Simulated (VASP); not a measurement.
Here is a VASP 6.6.1 calculation.

File INCAR:

```
PREC = Accurate ; ENCUT = 500
EDIFF = 1E-6 ; ISMEAR = 0
SIGMA = 0.1 ; LREAL = False
LASPH = True ; NELM = 120
ALGO = Normal ; ISIF = 2
LWAVE = False ; LCHARG = True
GGA = PE ; LELF = True
LVHAR = True ; NBANDS = 15
GGA_COMPAT = False
```

File KPOINTS:

```
Automatic mesh
0
Gamma
  6 6 6
```

File POSCAR:

```
CaSe
1.0
    0.0000000000      3.1916075089      3.1916075089
    3.1916075089      0.0000000000      3.1916075089
    3.1916075089      3.1916075089      0.0000000000
Ca Se
1 1
Direct
    0.0000000000      0.0000000000      0.0000000000
    0.2500000000      0.2500000000      0.2500000000
```

Potentials or basis: VASP PAW PBE potentials, release 64 (Ca_sv, Se).

Launch:

```sh
$ cat potpaw_PBE.64/Ca_sv/POTCAR potpaw_PBE.64/Se/POTCAR > POTCAR
$ mpirun -np 1 vasp_std > vasp.out
```

Task: Predict the band gap on the k mesh.

Result: 3.45 eV (least direct gap 3.56 eV).

Task: Predict the pressure.

Result: 3.9 GPa.

Caveat: the cell differs from its parent crystal (Mg replaced by Ca, lengths x 1.080, strained); the cell stands under pressure. A k mesh can miss the band edges.

Time and hardware: the PBE single point behind this (2 atoms in its input) took 19 s of wall time on one MPI rank of Intel Xeon Platinum 8375C (Ice Lake). The host was shared with other jobs.
